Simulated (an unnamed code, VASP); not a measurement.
**RbBr in VASP and in the unnamed code**

```
Rb Br
1.0
     0.00000    3.86950    3.86950
     3.86950    0.00000    3.86950
     3.86950    3.86950    0.00000
Rb Br
1 1
Cartesian
  0.0000 0.0000 0.0000
  1.9347 1.9347 1.9347
```

Alike in both runs: task single point; functional HSE06; k mesh 4 × 4 × 4; no spin polarisation.

```csv
,VASP,unnamed code
version,VASP 6.6.1,unnamed code
potentials or method,"VASP PAW PBE potentials, release 64 (Rb_sv, Br)","plane waves, PAW"
plane-wave cutoff (eV),520,420
occupations,"gaussian, width 0.01 eV",fixed
valence electrons in the cell,16,16
```

```csv
,VASP,unnamed code,unnamed code less VASP
gap on the k mesh at the Fermi level (eV),5.18,5.17,-0.003
pressure (GPa),0.1,0.1,-0.01
```

The unnamed code's warnings: stress exchange threshold loose, stress scf threshold loose.

Time and hardware:

- unnamed code: 11 s of wall time on 4 threads of an Arm Neoverse V1, started by `dft run input.yaml --threads 4 --pin off --max-ram 3686MiB --backend cpu --events-out ev --progress --plain --runs-dir out`.

Each run was timed once on a host shared with other jobs, which can slow it. A time includes anything else that the run computed. The unnamed code was a development build.
